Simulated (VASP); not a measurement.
# ReRh (P6/mmm) in VASP: relaxation of cell and atoms with PBE

Aim: the relaxation of cell and atoms of ReRh with PBE.

All numbers are computed with VASP 6.6.1; they aren't measurements. Logs are shortened: lines on timing, memory, paths and dates and some standing lists are left out, and cuts for length are marked.

### 1 The cell of the first run

Symmetry: P6/mmm, No. 191, hexagonal system. Conventional cell: a = 5.239 Å, b = 5.239 Å, c = 4.448 Å, α = 90.00°, β = 90.00°, γ = 120.00°. Re (site symmetry mmm) has 6 Rh at 2.62 to 2.69 Å and 4 Re at 2.62 Å within 3.5 Å. Within 3.5 Å of Rh (site symmetry 6/mmm) lie 6 Re at 2.62 Å. Within 3.5 Å of Rh (site symmetry -6m2) lie 6 Re at 2.69 Å and 3 Rh at 3.02 Å.

### 2 Relaxation of cell and atoms, PBE

Contents of INCAR:

```
SYSTEM = ReRh
PREC = Accurate ; ENCUT = 600
EDIFF = 1E-6 ; ISMEAR = 0
SIGMA = 0.1 ; LREAL = .FALSE.
LASPH = .TRUE. ; NELM = 60
ALGO = Fast ; ISIF = 3
LWAVE = .FALSE. ; LCHARG = .FALSE.
GGA = PE ; IBRION = 2
NSW = 100 ; EDIFFG = -0.01
```

Contents of KPOINTS:

```
Automatic mesh
0
G
  12 12 8
  0 0 0
```

Contents of POSCAR:

```
ReRh
1.0
    5.2386182402      0.0000000000      0.0000000000
   -2.6193091201      4.5367764768      0.0000000000
    0.0000000000      0.0000000000      4.4478172069
Re Rh
3 3
Direct
    0.5000000000      0.0000000000      0.0000000000
    0.5000000000      0.5000000000      0.0000000000
    0.0000000000      0.5000000000      0.0000000000
    0.0000000000      0.0000000000      0.0000000000
    0.3333333333      0.6666666667      0.5000000000
    0.6666666667      0.3333333333      0.5000000000
```

Potentials or basis: VASP PAW PBE potentials, release 64 (Re, Rh_pv).

Command:

```bash
> cat potpaw_PBE.64/Re/POTCAR potpaw_PBE.64/Rh_pv/POTCAR > POTCAR
> mpirun -np 1 vasp_std > vasp.out
```

OUTCAR:

```text
SYSTEM = ReRh
   PREC = Accurate
   ENCUT = 600
   EDIFF = 1E-6
   ISMEAR = 0
   LREAL = .FALSE.
   LASPH = .TRUE.
   NELM = 60
   ISIF = 3
   GGA = PE
   IBRION = 2
   NSW = 100
   EDIFFG = -0.01

 ion  position               nearest neighbor table
   1  0.500  0.000  0.000-   4 2.62   4 2.62   2 2.62   2 2.62   3 2.62   3 2.62   6 2.69   5 2.69
                             6 2.69   5 2.69
   2  0.500  0.500  0.000-   3 2.62   3 2.62   4 2.62   1 2.62   1 2.62   4 2.62   6 2.69   5 2.69
                             6 2.69   5 2.69
   3  0.000  0.500  0.000-   2 2.62   2 2.62   4 2.62   4 2.62   1 2.62   1 2.62   6 2.69   5 2.69
                             6 2.69   5 2.69
   4  0.000  0.000  0.000-   1 2.62   1 2.62   3 2.62   3 2.62   2 2.62   2 2.62
   5  0.333  0.667  0.500-   3 2.69   3 2.69   1 2.69   1 2.69   2 2.69   2 2.69   6 3.02   6 3.02
                             6 3.02
   6  0.667  0.333  0.500-   3 2.69   3 2.69   1 2.69   1 2.69   2 2.69   2 2.69   5 3.02   5 3.02
                             5 3.02

  LATTYP: Found a hexagonal cell.
 ALAT       =     5.2386182402
 C/A-ratio  =     0.8490439660

  Lattice vectors:

 A1 = (   5.2386182402,   0.0000000000,   0.0000000000)
 A2 = (  -2.6193091201,   4.5367764768,   0.0000000000)
 A3 = (   0.0000000000,   0.0000000000,   4.4478172069)

Analysis of symmetry for initial positions (statically):
=====================================================================
 Subroutine PRICEL returns:
 Original cell was already a primitive cell.

 Routine SETGRP: Setting up the symmetry group for a
 hexagonal supercell.

 Subroutine GETGRP returns: Found 24 space group operations
 (whereof 24 operations were pure point group operations)
 out of a pool of 24 trial point group operations.

The static configuration has the point symmetry D_6h.

Analysis of symmetry for dynamics (positions and initial velocities):
=====================================================================
 Subroutine PRICEL returns:
 Original cell was already a primitive cell.

 Routine SETGRP: Setting up the symmetry group for a
 hexagonal supercell.

 Subroutine GETGRP returns: Found 24 space group operations
 (whereof 24 operations were pure point group operations)
 out of a pool of 24 trial point group operations.

The dynamic configuration has the point symmetry D_6h.

 Subroutine INISYM returns: Found 24 space group operations
 (whereof 24 operations are pure point group operations),
 and found     1 'primitive' translations

----------------------------------------------------------------------------------------

                                     Primitive cell

  volume of cell :     105.7088

  direct lattice vectors                    reciprocal lattice vectors
     5.238618240  0.000000000  0.000000000     0.190890031  0.110210411  0.000000000
    -2.619309120  4.536776477  0.000000000     0.000000000  0.220420822  0.000000000
     0.000000000  0.000000000  4.447817207     0.000000000  0.000000000  0.224829383

  length of vectors
     5.238618240  5.238618240  4.447817207     0.220420822  0.220420822  0.224829383

  position of ions in fractional coordinates (direct lattice)
     0.500000000  0.000000000  0.000000000
     0.500000000  0.500000000  0.000000000
     1.000000000  0.500000000  0.000000000
     0.000000000  0.000000000  0.000000000
     0.333333333  0.666666667  0.500000000
     0.666666667  0.333333333  0.500000000

  ion indices of the primitive-cell ions
   primitive index   ion index
                 1           1
                 2           2
                 3           3
                 4           4
                 5           5
                 6           6

----------------------------------------------------------------------------------------

 KPOINTS: Automatic mesh

Automatic generation of k-mesh.
 Grid dimensions read from file:
 generate k-points for:   12   12    8

 Generating k-lattice:

  Cartesian coordinates                     Fractional coordinates (reciprocal lattice)
     0.015907503  0.009184201  0.000000000     0.083333333 -0.000000000  0.000000000
     0.000000000  0.018368402  0.000000000     0.000000000  0.083333333  0.000000000
     0.000000000  0.000000000  0.028103673     0.000000000  0.000000000  0.125000000

  Length of vectors
     0.018368402  0.018368402  0.028103673

  Shift w.r.t. Gamma in fractional coordinates (k-lattice)
     0.000000000  0.000000000  0.000000000

 Subroutine IBZKPT returns following result:
 ===========================================

 Found     95 irreducible k-points:

 Following reciprocal coordinates:
            Coordinates               Weight
  0.000000  0.000000  0.000000      1.000000
  0.083333  0.000000  0.000000      6.000000
  0.166667  0.000000  0.000000      6.000000
  0.250000  0.000000  0.000000      6.000000
  0.333333 -0.000000  0.000000      6.000000
  0.416667  0.000000  0.000000      6.000000
[... 16 lines left out ...]
  0.250000  0.000000  0.125000     12.000000
  0.333333 -0.000000  0.125000     12.000000
 [... further k-points ...]
   k-points           NKPTS =     95   k-points in BZ     NKDIM =     95   number of bands    NBANDS=     39
   number of dos      NEDOS =    301   number of ions     NIONS =      6
   total plane-waves  NPLWV =  63504
   dimension x,y,z NGX =    42 NGY =   42 NGZ =   36
   dimension x,y,z NGXF=    84 NGYF=   84 NGZF=   72
   ions per type =               3   3
   NGX,Y,Z   is equivalent  to a cutoff of  13.33, 13.33, 13.46 a.u.
   NGXF,Y,Z  is equivalent  to a cutoff of  26.66, 26.66, 26.91 a.u.
 SYSTEM =  ReRh
   PREC   = accura    normal or accurate (medium, high low for compatibility)
   ISTART =      0    job   : 0-new  1-cont  2-samecut
   ICHARG =      2    charge: 1-file 2-atom 10-const
   ISPIN  =      1    spin polarized calculation?
   LNONCOLLINEAR =      F non collinear calculations
   LSORBIT =      F    spin-orbit coupling
   LASPH  =      T    aspherical Exc in radial PAW
   ENCUT  =  600.0 eV  44.10 Ry    6.64 a.u.  10.46 10.46  8.88*2*pi/ulx,y,z
   NELM   =     60;   NELMIN=  2; NELMDL= -5     # of ELM steps
   EDIFF  = 0.1E-05   stopping-criterion for ELM
   LREAL  =      F    real-space projection
   EDIFFG = -.1E-01   stopping-criterion for IOM
   NSW    =    100    number of steps for IOM
   IBRION =      2    ionic relax: 0-MD 1-quasi-New 2-CG
   NFREE  =      1    steps in history (QN), initial steepest desc. (CG)
   ISIF   =      3    stress and relaxation
   ISYM   =      2    0-nonsym 1-usesym 2-fastsym
   POTIM  = 0.5000    time-step for ionic-motion
   TEBEG  =    0.0;   TEEND  =   0.0 temperature during run
   PSTRESS=    0.0 pullay stress
   NELECT =      66.0000    total number of electrons
   NUPDOWN=      -1.0000    fix difference up-down
   EMIN   =  10.00;   EMAX   =-10.00  energy-range for DOS
   EFERMI =   0.00;   METHOD = LEGACY
   ISMEAR =     0;   SIGMA  =   0.10  broadening in eV -4-tet -1-fermi 0-gaus
   EFERMI_NEDOS =   21; number of points for ismear=-14 and -15
   IALGO  =     68    algorithm
   IMIX   =      4    mixing-type and parameters
     AMIX     =   0.40;   BMIX     =  1.00
     AMIX_MAG =   1.60;   BMIX_MAG =  1.00
  volume/ion in A,a.u.               =      17.62       118.89
  Fermi-wavevector in a.u.,A,eV,Ry     =   1.399219  2.644141 26.637686  1.957815
  Thomas-Fermi vector in A             =   2.522300
   LORBIT       =      0    0 simple, 1 ext, 2 COOP (PROOUT), +10 PAW based schemes
   GGA     = PE    functional components
   LHFCALC =     F    Hartree Fock is set to
   AEXX    =    0.0000 exact exchange contribution
   IVDW    =     0    specifies the selected vdW correction
   LEPSILON=     F    determine dielectric tensor
   LRPA    =     F    only Hartree local field effects (RPA)
 conjugate gradient relaxation of ions
 non-spin polarized calculation
 RMM-DIIS sequential band-by-band and
 Gauss-broadening in eV      SIGMA  =   0.10
  energy-cutoff  :      600.00
  volume of cell :      105.71
 maximum number of plane-waves:      3576
 NGX is ok and might be reduce to    42

--------------------------------------- Ionic step        1  -------------------------------------------

 number of electron      66.0000004 magnetization

 Free energy of the ion-electron system (eV)
  ---------------------------------------------------
  ext. energy  EPLUGINS =         0.00000000
  ---------------------------------------------------
  free energy    TOTEN  =       -54.77478418 eV

  energy without entropy =      -54.72848125  energy(sigma->0) =      -54.75163272

------------------------ aborting loop EDIFF was not reached (unconverged)  ----------------------------

  FORCE on cell =-STRESS in cart. coord.  units (eV):
  Direction    XX          YY          ZZ          XY          YZ          ZX
  --------------------------------------------------------------------------------------
  -------------------------------------------------------------------------------------
  Total        0.0659099      0.0659099      0.0577944      0.0000000      0.0000000      0.0000000
  in kB        0.9989644      0.9989644      0.8759624      0.0000000      0.0000000      0.0000000
  external PRESSURE =       0.9579637 kB  Pullay stress =       0.0000000 kB
[... 27 lines left out ...]
--------------------------------------- Ionic step        2  -------------------------------------------

 number of electron      66.0000005 magnetization

------------------------ aborting loop because EDIFF is reached ----------------------------------------

  FORCE on cell =-STRESS in cart. coord.  units (eV):
  Direction    XX          YY          ZZ          XY          YZ          ZX
  --------------------------------------------------------------------------------------
  -------------------------------------------------------------------------------------
  Total       -0.1807862     -0.1807862     -0.1299218      0.0000000     -0.0000000      0.0000000
  in kB       -2.7359165     -2.7359165     -1.9661626      0.0000000     -0.0000000      0.0000000
  external PRESSURE =      -2.4793319 kB  Pullay stress =       0.0000000 kB
[... 27 lines left out ...]
--------------------------------------- Ionic step        3  -------------------------------------------

 number of electron      66.0000005 magnetization

 Free energy of the ion-electron system (eV)
  ---------------------------------------------------
  ext. energy  EPLUGINS =         0.00000000
  ---------------------------------------------------
  free energy    TOTEN  =       -54.77483106 eV

  energy without entropy =      -54.72826774  energy(sigma->0) =      -54.75154940

 E-fermi :   7.0634     XC(G=0): -12.3101

 val. band max:        7.0615827707   @ k =   0.4167   0.0000   0.1250
 cond. band min:       7.0659564824   @ k =   0.1667   0.1667   0.2500
 fundamental gap:      0.0043737117
 Fermi energy:         7.0634381014

 k-point     1 :       0.0000    0.0000    0.0000
  band No.  band energies     occupation
      1     -39.5476      2.00000
      2     -39.5446      2.00000
      3     -39.3335      2.00000
      4     -39.3335      2.00000
      5     -39.1708      2.00000
      6     -39.1708      2.00000
[... 997 lines left out ...]
     38       7.9420      0.00000
     39       8.1673      0.00000

 [... further k-points ...]

------------------------ aborting loop because EDIFF is reached ----------------------------------------

  FORCE on cell =-STRESS in cart. coord.  units (eV):
  Direction    XX          YY          ZZ          XY          YZ          ZX
  --------------------------------------------------------------------------------------
  -------------------------------------------------------------------------------------
  Total       -0.0307783     -0.0307783     -0.0048576      0.0000000      0.0000000      0.0000000
  in kB       -0.4662178     -0.4662178     -0.0735812      0.0000000      0.0000000      0.0000000
  external PRESSURE =      -0.3353389 kB  Pullay stress =       0.0000000 kB
[... 21 lines left out ...]
  FREE ENERGIE OF THE ION-ELECTRON SYSTEM (eV)
  ---------------------------------------------------
  free  energy   TOTEN  =       -54.7748310631 eV

  energy  without entropy=      -54.7282677401  energy(sigma->0) =      -54.75154940

 reached required accuracy - stopping structural energy minimisation
```

Run time: 57 min. Hardware: 1 thread of Oxide Virtual Turin-like, shared host; peak memory 0.51 GiB.

What came out:

```yaml
Free_energy: -54.7748 eV
Relaxed_volume: 17.63 Å³/atom
Relaxed_cell: a = 5.240 Å, b = 5.240 Å, c = 4.449 Å, α = 90.00°, β = 90.00°, γ = 120.00°
Space_group_after_relaxing_to_0.1_Å: P6/mmm (No. 191)
Energy_gained_by_relaxing: 0.0 meV/atom
Ionic_steps: 3
Pressure_after_relaxing: 0.0 GPa
Band_gap_on_the_k_mesh: zero (bands 33 and 34 overlap by 1.28 eV)
```

Final structure:
```
Re Rh
1.0
     5.23969    0.00000    0.00000
    -2.61984    4.53770    0.00000
     0.00000    0.00000    4.44861
Re Rh
3 3
Direct
  0.50000 0.00000 0.00000
  0.50000 0.50000 0.00000
  0.00000 0.50000 0.00000
  0.00000 0.00000 0.00000
  0.33333 0.66667 0.50000
  0.66667 0.33333 0.50000
```

Caveat: spin-orbit coupling is left out, which moves the levels of the heavy elements.
